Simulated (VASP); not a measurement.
# Cd16Te15 (a cell with a defect) in VASP: single point with LDA

Aim: the single point of Cd16Te15 (a cell with a defect) with LDA.

Program: VASP 6.6.1. These are calculated values, not measurements. Logs are shortened: lines on timing, memory, paths and dates and some standing lists are left out, and cuts for length are marked.

## Step 1: The cell of the first run

The cell holds a defect, 31 atoms: a = 11.356 Å, b = 11.356 Å, c = 11.356 Å, α = 109.47°, β = 109.47°, γ = 109.47°.

## Step 2: Single point, LDA

Contents of INCAR:

```
SYSTEM = Cd16Te15
PREC = Accurate
ENCUT = 400
EDIFF = 1E-6
ISMEAR = -1
SIGMA = 0.01
LREAL = Auto
LASPH = .TRUE.
NELM = 120
ALGO = Normal
ISIF = 2
LWAVE = .FALSE.
LCHARG = .TRUE.
GGA = CA
LELF = .TRUE.
LVHAR = .TRUE.
NBANDS = 162
GGA_COMPAT = .FALSE.
```

Contents of KPOINTS:

```
Automatic mesh
0
Gamma
  1 1 1
  0.25 0.25 0.25
```

Contents of POSCAR:

```
Cd16Te15
1.0
   -6.5562488700      6.5562488700     -6.5562488700
    6.5562488700      6.5562488700      6.5562488700
    6.5562488700     -6.5562488700     -6.5562488700
Cd Te
16 15
Direct
   -0.0095281200      0.0086065900     -0.0622320600
   -0.0184570300      0.1568608200      0.7542791700
   -0.0060917400      0.4887526700      0.4972120100
   -0.0058719000      0.7491384800      0.2397594200
    0.2933549500      0.0014373600      0.7499884900
    0.2407775300      0.2555183400      0.4947613900
    0.2570838700      0.5020752500      0.2466300700
    0.2436952400      0.7428339300      0.0028768500
    0.5052294700      0.0086812100      0.5024235300
    0.4990015300      0.2562819000      0.2578248700
    0.4945175100      0.5091487300      0.0032219500
    0.5037887200      0.7520798400      0.7532403500
    0.7615153100      0.0084038800      0.2539139900
    0.7521118500      0.2534488600     -0.0019541600
    0.7594115500      0.5027273200      0.7528002800
    0.7799817400      0.7933865000      0.5384398700
   -0.2447648200     -0.4829920200      0.5048698900
   -0.0007788600      0.2456933500      0.5227289100
    0.0046461300      0.5041749100      0.2526617300
    0.0003964400      0.7694370500     -0.0058038400
    0.2474418800      0.0028930600      0.4933665200
    0.2362927200      0.2402809200      0.2340289900
    0.2281773800      0.4767960700     -0.0199101300
    0.2473045500      0.7442855200      0.7502292500
    0.5018682300      0.0010769300      0.2468780400
    0.5038639100      0.2592667100      0.0067102800
    0.5024640300      0.4990416100      0.7496088100
    0.5055217800      0.7567086100      0.5034975000
    0.7579886200      0.0040567300     -0.0014861800
    0.7631533400      0.2505723600      0.7508167400
    0.7531722100      0.7564068200      0.2615989600
```

Potentials or basis: VASP PAW LDA potentials, release 64 (Cd, Te).

The run is started by

```console
$ cat potpaw_LDA.64/Cd/POTCAR potpaw_LDA.64/Te/POTCAR > POTCAR
$ mpirun -np 1 vasp_std > vasp.out
```

OUTCAR:

```text
SYSTEM = Cd16Te15
   PREC = Accurate
   ENCUT = 400
   EDIFF = 1E-6
   ISMEAR = -1
   LREAL = Auto
   LASPH = .TRUE.
   NELM = 120
   ISIF = 2
   GGA = CA

 ion  position               nearest neighbor table
   1  0.990  0.009  0.938-  29 2.93  22 3.00  20 3.02   2 3.08  16 3.71
   2  0.982  0.157  0.754-  30 3.00   1 3.08  23 3.14  18 3.16  16 3.39
   3  0.994  0.489  0.497-  17 2.86  19 2.88  24 2.88  18 2.89
   4  0.994  0.749  0.240-  31 2.85  19 2.87  21 2.88  20 2.90
   5  0.293  0.001  0.750-  26 2.79  24 2.79  21 2.79
   6  0.241  0.256  0.495-  18 2.84  27 2.88  21 2.89  22 2.89
   7  0.257  0.502  0.247-  23 2.84  22 2.85  28 2.88  19 2.90
   8  0.244  0.743  0.003-  20 2.85  25 2.88  23 2.88  24 2.89
   9  0.505  0.009  0.502-  30 2.84  25 2.86  28 2.87  21 2.87
  10  0.499  0.256  0.258-  22 2.84  25 2.87  26 2.88  17 2.89
  11  0.495  0.509  0.003-  23 2.83  27 2.88  26 2.89  31 2.90
  12  0.504  0.752  0.753-  29 2.85  27 2.85  28 2.86  24 2.87
  13  0.762  0.008  0.254-  18 2.84  31 2.86  29 2.87  25 2.90
  14  0.752  0.253  0.998-  30 2.84  29 2.86  19 2.87  26 2.88
  15  0.759  0.503  0.753-  20 2.85  17 2.86  30 2.87  27 2.89
  16  0.780  0.793  0.538-  28 2.87  31 2.92  17 2.94   2 3.39   1 3.71
  17  0.755  0.517  0.505-   3 2.86  15 2.86  10 2.89  16 2.94
  18  0.999  0.246  0.523-   6 2.84  13 2.84   3 2.89   2 3.16
  19  0.005  0.504  0.253-  14 2.87   4 2.87   3 2.88   7 2.90
  20  0.000  0.769  0.994-  15 2.85   8 2.85   4 2.90   1 3.02
  21  0.247  0.003  0.493-   5 2.79   9 2.87   4 2.88   6 2.89
  22  0.236  0.240  0.234-  10 2.84   7 2.85   6 2.89   1 3.00
  23  0.228  0.477  0.980-  11 2.83   7 2.84   8 2.88   2 3.14
  24  0.247  0.744  0.750-   5 2.79  12 2.87   3 2.88   8 2.89
  25  0.502  0.001  0.247-   9 2.86  10 2.87   8 2.88  13 2.90
  26  0.504  0.259  0.007-   5 2.79  14 2.88  10 2.88  11 2.89
  27  0.502  0.499  0.750-  12 2.85  11 2.88   6 2.88  15 2.89
  28  0.506  0.757  0.503-  12 2.86   9 2.87  16 2.87   7 2.88
  29  0.758  0.004  0.999-  12 2.85  14 2.86  13 2.87   1 2.93
  30  0.763  0.251  0.751-   9 2.84  14 2.84  15 2.87   2 3.00
  31  0.753  0.756  0.262-   4 2.85  13 2.86  11 2.90  16 2.92

  LATTYP: Found a body centered cubic cell.
 ALAT       =    13.1124977400

  Lattice vectors:

 A1 = (  -6.5562488700,   6.5562488700,  -6.5562488700)
 A2 = (   6.5562488700,   6.5562488700,   6.5562488700)
 A3 = (   6.5562488700,  -6.5562488700,  -6.5562488700)

Analysis of symmetry for initial positions (statically):
=====================================================================
 Subroutine PRICEL returns:
 Original cell was already a primitive cell.

 Routine SETGRP: Setting up the symmetry group for a
 body centered cubic supercell.

 Subroutine GETGRP returns: Found  1 space group operations
 (whereof  1 operations were pure point group operations)
 out of a pool of 48 trial point group operations.

The static configuration has the point symmetry C_1 .

Analysis of symmetry for dynamics (positions and initial velocities):
=====================================================================
 Subroutine PRICEL returns:
 Original cell was already a primitive cell.

 Routine SETGRP: Setting up the symmetry group for a
 body centered cubic supercell.

 Subroutine GETGRP returns: Found  1 space group operations
 (whereof  1 operations were pure point group operations)
 out of a pool of 48 trial point group operations.

The dynamic configuration has the point symmetry C_1 .

 Subroutine INISYM returns: Found  1 space group operations
 (whereof  1 operations are pure point group operations),
 and found     1 'primitive' translations

----------------------------------------------------------------------------------------

                                     Primitive cell

  volume of cell :    1127.2657

  direct lattice vectors                    reciprocal lattice vectors
    -6.556248870  6.556248870 -6.556248870     0.000000000  0.076263121 -0.076263121
     6.556248870  6.556248870  6.556248870     0.076263121  0.076263121  0.000000000
     6.556248870 -6.556248870 -6.556248870     0.076263121  0.000000000 -0.076263121

  length of vectors
    11.355756150 11.355756150 11.355756150     0.107852340  0.107852340  0.107852340

  position of ions in fractional coordinates (direct lattice)
     0.990471880  0.008606590  0.937767940
     0.981542970  0.156860820  0.754279170
     0.993908260  0.488752670  0.497212010
     0.994128100  0.749138480  0.239759420
     0.293354950  0.001437360  0.749988490
     0.240777530  0.255518340  0.494761390
[... 23 lines left out ...]
     0.763153340  0.250572360  0.750816740
     0.753172210  0.756406820  0.261598960

  ion indices of the primitive-cell ions
   primitive index   ion index
                 1           1
                 2           2
                 3           3
                 4           4
                 5           5
                 6           6
[... 23 lines left out ...]
                30          30
                31          31

----------------------------------------------------------------------------------------

 KPOINTS: Automatic mesh

Automatic generation of k-mesh.
 Grid dimensions read from file:
 generate k-points for:    1    1    1

 Generating k-lattice:

  Cartesian coordinates                     Fractional coordinates (reciprocal lattice)
     0.000000000  0.076263121 -0.076263121     1.000000000  0.000000000  0.000000000
     0.076263121  0.076263121  0.000000000     0.000000000  1.000000000  0.000000000
     0.076263121  0.000000000 -0.076263121     0.000000000  0.000000000  1.000000000

  Length of vectors
     0.107852340  0.107852340  0.107852340

  Shift w.r.t. Gamma in fractional coordinates (k-lattice)
     0.250000000  0.250000000  0.250000000

 Subroutine IBZKPT returns following result:
 ===========================================

 Found      1 irreducible k-points:

 Following reciprocal coordinates:
            Coordinates               Weight
  0.250000  0.250000  0.250000      2.000000
   k-points           NKPTS =      1   k-points in BZ     NKDIM =      1   number of bands    NBANDS=    162
   number of dos      NEDOS =    301   number of ions     NIONS =     31
   total plane-waves  NPLWV = 512000
   dimension x,y,z NGX =    80 NGY =   80 NGZ =   80
   dimension x,y,z NGXF=   160 NGYF=  160 NGZF=  160
   ions per type =              16  15
   NGX,Y,Z   is equivalent  to a cutoff of  11.71, 11.71, 11.71 a.u.
   NGXF,Y,Z  is equivalent  to a cutoff of  23.42, 23.42, 23.42 a.u.
 SYSTEM =  Cd16Te15
   PREC   = accura    normal or accurate (medium, high low for compatibility)
   ISTART =      0    job   : 0-new  1-cont  2-samecut
   ICHARG =      2    charge: 1-file 2-atom 10-const
   ISPIN  =      1    spin polarized calculation?
   LNONCOLLINEAR =      F non collinear calculations
   LSORBIT =      F    spin-orbit coupling
   LASPH  =      T    aspherical Exc in radial PAW
   ENCUT  =  400.0 eV  29.40 Ry    5.42 a.u.  18.52 18.52 18.52*2*pi/ulx,y,z
   NELM   =    120;   NELMIN=  2; NELMDL= -5     # of ELM steps
   EDIFF  = 0.1E-05   stopping-criterion for ELM
   LREAL  =      T    real-space projection
   EDIFFG = 0.1E-04   stopping-criterion for IOM
   NSW    =      0    number of steps for IOM
   IBRION =     -1    ionic relax: 0-MD 1-quasi-New 2-CG
   NFREE  =      0    steps in history (QN), initial steepest desc. (CG)
   ISIF   =      2    stress and relaxation
   ISYM   =      2    0-nonsym 1-usesym 2-fastsym
   POTIM  = 0.5000    time-step for ionic-motion
   TEBEG  =    0.0;   TEEND  =   0.0 temperature during run
   PSTRESS=    0.0 pullay stress
   NELECT =     282.0000    total number of electrons
   NUPDOWN=      -1.0000    fix difference up-down
   EMIN   =  10.00;   EMAX   =-10.00  energy-range for DOS
   EFERMI =   0.00;   METHOD = LEGACY
   ISMEAR =    -1;   SIGMA  =   0.01  broadening in eV -4-tet -1-fermi 0-gaus
   EFERMI_NEDOS =   21; number of points for ismear=-14 and -15
   IALGO  =     38    algorithm
   IMIX   =      4    mixing-type and parameters
     AMIX     =   0.40;   BMIX     =  1.00
     AMIX_MAG =   1.60;   BMIX_MAG =  1.00
  volume/ion in A,a.u.               =      36.36       245.39
  Fermi-wavevector in a.u.,A,eV,Ry     =   1.031531  1.949312 14.477374  1.064057
  Thomas-Fermi vector in A             =   2.165684
   LORBIT       =      0    0 simple, 1 ext, 2 COOP (PROOUT), +10 PAW based schemes
   GGA     = CA    functional components
   LHFCALC =     F    Hartree Fock is set to
   AEXX    =    0.0000 exact exchange contribution
   IVDW    =     0    specifies the selected vdW correction
   LEPSILON=     F    determine dielectric tensor
   LRPA    =     F    only Hartree local field effects (RPA)
 non-spin polarized calculation
  energy-cutoff  :      400.00
  volume of cell :     1127.27
 maximum number of plane-waves:     20544
 NGX is ok and might be reduce to    80
   NGX = 37   NGY = 37   NGZ = 37

 number of electron     282.0000000 magnetization

 Free energy of the ion-electron system (eV)
  ---------------------------------------------------
  ext. energy  EPLUGINS =         0.00000000
  ---------------------------------------------------
  free energy    TOTEN  =       -88.52366671 eV

  energy without entropy =      -88.52366671  energy(sigma->0) =      -88.52366671

 E-fermi :   1.5412     XC(G=0):  -8.6799

 val. band max:        1.2667699072   @ k =   0.2500   0.2500   0.2500
 cond. band min:       2.8348307145   @ k =   0.2500   0.2500   0.2500
 fundamental gap:      1.5680608073
 Fermi energy:         1.5412008450

 k-point     1 :       0.2500    0.2500    0.2500
  band No.  band energies     occupation
      1      -9.2518      2.00000
      2      -9.1921      2.00000
      3      -9.1866      2.00000
      4      -9.1252      2.00000
      5      -9.0336      2.00000
      6      -9.0287      2.00000
[... 145 lines left out ...]
    152       4.3351      0.00000
    153       4.3798      0.00000
 [bands above 153 left out]

------------------------ aborting loop because EDIFF is reached ----------------------------------------

  FORCE on cell =-STRESS in cart. coord.  units (eV):
  Direction    XX          YY          ZZ          XY          YZ          ZX
  --------------------------------------------------------------------------------------
  -------------------------------------------------------------------------------------
  Total      -26.6630676    -27.3768551    -27.1110058     -2.0511219     -2.6224235      1.5747123
  in kB      -37.8960908    -38.9105936    -38.5327433     -2.9152498     -3.7272380      2.2381310
  external PRESSURE =     -38.4464759 kB  Pullay stress =       0.0000000 kB

 VOLUME and BASIS-vectors are now :
 -----------------------------------------------------------------------------
  energy-cutoff  :      400.00
  volume of cell :     1127.27
      direct lattice vectors                 reciprocal lattice vectors
    -6.556248870  6.556248870 -6.556248870     0.000000000  0.076263121 -0.076263121
     6.556248870  6.556248870  6.556248870     0.076263121  0.076263121  0.000000000
     6.556248870 -6.556248870 -6.556248870     0.076263121  0.000000000 -0.076263121

 POSITION                                       TOTAL-FORCE (eV/Angst)
 -----------------------------------------------------------------------------------
     -0.28911      0.40197    -12.58559         0.164063     -0.085560     -0.023927
     -0.46158      2.51842    -10.35206         0.142018      0.006377      0.089510
     -0.05208      6.46085     -6.57177         0.055090      0.025753      0.003652
     -0.03429      9.85737     -3.17814         0.044117     -0.001605     -0.021674
      3.00323     -2.98438     -6.83100        -0.082074      0.093001     -0.087999
      3.34042      0.01006     -3.14713        -0.006047     -0.036079     -0.037951
[... 23 lines left out ...]
      1.56193      1.72370     -8.28315         0.016385     -0.098755      0.016489
      1.73631      8.18207     -1.69390        -0.008221      0.065340      0.023625
 -----------------------------------------------------------------------------------
    total drift:                               -0.008035      0.009990     -0.011239

  FREE ENERGIE OF THE ION-ELECTRON SYSTEM (eV)
  ---------------------------------------------------
  free  energy   TOTEN  =       -88.5236667054 eV

  energy  without entropy=      -88.5236667054  energy(sigma->0) =      -88.52366671
```

It took 10 min on 1 thread of Intel Xeon 8259CL, shared host; peak memory 0.72 GiB.

Results:

| Item | Value |
| --- | --- |
| Free energy | -88.5237 eV |
| Pressure | -3.8 GPa |
| Largest force | 0.214 eV/Å |
| Band gap on the k mesh | 1.57 eV |

Forces in eV/Å, atoms in the order of the input:
```
Cd   0.164 -0.086 -0.024
Cd   0.142  0.006  0.090
Cd   0.055  0.026  0.004
Cd   0.044 -0.002 -0.022
Cd  -0.082  0.093 -0.088
Cd  -0.006 -0.036 -0.038
Cd  -0.023 -0.032  0.020
Cd  -0.002  0.031  0.047
Cd  -0.014 -0.002 -0.017
Cd  -0.028  0.001  0.035
Cd  -0.036 -0.033 -0.004
Cd  -0.002  0.013  0.000
Cd   0.012 -0.034 -0.026
Cd  -0.017  0.004 -0.012
Cd   0.016  0.031  0.022
Cd  -0.072 -0.126  0.157
Te  -0.021 -0.038 -0.066
Te  -0.128  0.058  0.077
Te  -0.018 -0.011  0.020
Te  -0.101 -0.056 -0.046
Te  -0.014  0.009 -0.050
Te   0.034  0.095 -0.016
Te   0.076  0.054 -0.125
Te  -0.015  0.044 -0.020
Te   0.031 -0.011 -0.014
Te  -0.056  0.004 -0.010
Te   0.028  0.012  0.017
Te   0.026  0.015 -0.011
Te   0.000  0.004  0.062
Te   0.016 -0.099  0.016
Te  -0.008  0.065  0.024
```

Caveat: the k points lie up to 0.68 Å⁻¹ apart; spin-orbit coupling is left out, which moves the levels of the heavy elements.
